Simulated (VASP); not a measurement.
Y:

```
Y
1.0
     3.59541    0.00000    0.00000
    -1.79771    3.11372    0.00000
     0.00000    0.00000    5.60542
Y
2
Cartesian
  0.0000 2.0758 1.4014
  1.7977 1.0379 4.2041
```

Base run:

- Program: VASP 6.6.1
- Functional: PBE
- Potentials or basis: VASP PAW PBE potentials, release 64 (Y_sv)
- Cutoff: 500 eV
- k mesh: 8 × 8 × 5
- Occupations: fermi-dirac, width 0.05 eV
- Spin: no spin polarisation

Its results: band gap on the k mesh zero (bands 11 and 12 overlap by 1.50 eV); pressure 1.9 GPa.

Task: The run is repeated on the same cell with these changes: functional from PBE to PBEsol. What comes out?

Result: Band gap on the k mesh zero (bands 11 and 12 overlap by 1.51 eV); pressure -0.2 GPa.

PBEsol binds more tightly than PBE, so the same cell stands under less pressure.

Caveats: the PAW data sets were made with another functional, which shifts forces and pressure a little (at least some runs).

Wall-clock times with 2 atoms in the input: PBE single point, 14 s; PBEsol single point, 35 s. They ran on one MPI rank of Intel Xeon 8481C. Launch command: `mpirun -np 1 vasp_std > vasp.out`. Each time covers all that its run computed. The hosts were shared with other jobs, which can slow a run.
